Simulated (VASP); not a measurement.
# HfH2: electric field gradients with LDA

HfH2:

```
CELL_PARAMETERS angstrom
-1.73071 1.73071 2.14480
1.73071 -1.73071 2.14480
1.73071 1.73071 -2.14480
ATOMIC_POSITIONS crystal
Hf 0.96250 0.98750 0.97500
H 0.28750 0.76250 0.52500
H 0.75000 0.25000 0.50000
```

This cell differs from its parent crystal: shortest bond scaled by 0.9.

| Property | Result |
| --- | --- |
| Program | VASP 6.6.1 |
| Task | electric field gradients |
| Functional | LDA |
| Potentials or basis | VASP PAW LDA potentials, release 64 (Hf_pv, H) |
| Cutoff | 520 eV |
| k mesh | 11 × 11 × 11 |
| Occupations | fermi-dirac, width 0.05 eV |
| Spin | no spin polarisation |
| Dipole correction | no |
| Further INCAR settings | ALGO = Normal; EDIFF = 1e-08; NBANDS = 13 |

```yaml
Pressure: -3.1 GPa
Largest_force: 1.752 eV/Å
Band_gap_on_the_k_mesh: zero (band 6 reaches 5.75 eV, above the bottom of band 7 at 5.04 eV)
```

Forces on the atoms (eV/Å):
```
Hf   0.000  1.422  1.022
H    0.000 -1.203 -0.864
H    0.000 -0.220 -0.158
```

Stress tensor (GPa, compression positive):
```
-6.43  0.00  0.00
 0.00  0.60  5.16
 0.00  5.16 -3.38
```

Levels at points of the mesh, in eV from the Fermi level:
```tsv
k point	band 4	band 5	band 6	band 7	band 8	band 9
(0.00, 0.00, 0.00)	-11.26	-1.98	-0.46	0.04	0.86	1.79
```

Electric field gradients, principal values (V/Å²):
| atom | least | middle | greatest (by size) |
| --- | --- | --- | --- |
| 1 Hf | 22.617 | 37.576 | -60.193 |
| 2 H | -3.316 | -3.489 | 6.806 |
| 3 H | 1.284 | 1.303 | -2.588 |

It took 110 s on 1 thread of Oxide Virtual Turin-like Processor, with other jobs on the host, peak memory 0.2 GiB.

Caveat: the cell differs from its parent crystal (shortest bond scaled by 0.9); without QUAD_EFG the Cq values of the log hold for a quadrupole moment of 1 mb, not for the nuclei; spin-orbit coupling is left out, which moves the levels of the heavy elements; forces of over 1 eV/Å act on the atoms, so gaps and moduli don't describe the material at rest.
